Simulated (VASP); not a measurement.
The system is MnO.

```
Mn O
1.0
     0.00000    2.22240    2.22240
     2.22240    0.00000    2.22240
     2.22240    2.22240    0.00000
Mn O
1 1
Direct
  0.00000 0.00000 0.00000
  0.50000 0.50000 0.50000
```

Base run:

* Program: VASP 6.6.1
* Functional: PBE
* Potentials or basis: VASP PAW PBE potentials, release 64 (Mn_pv, O)
* Cutoff: 600 eV
* k mesh: 7 × 7 × 7
* Occupations: fermi-dirac, width 0.1 eV
* Spin: no spin polarisation

Its results: pressure -32.4 GPa.

**Question.** The run is repeated on the same cell with these changes: occupations from fermi-dirac, width 0.1 eV to fermi-dirac, width 0.05 eV. What comes out?

**Answer.** Pressure -33.5 GPa.

Caveats: an odd number of electrons without spin polarisation forces a metal; a magnetic or distorted state may lie lower; the run has no spin polarisation.

Of two timed runs behind this (PBE single point; inputs of 2 atoms), the shorter took 11 s of wall time and the longer 12 s, on one MPI rank of Intel Xeon 6975P-C. The hosts were shared with other jobs, which can slow a run.
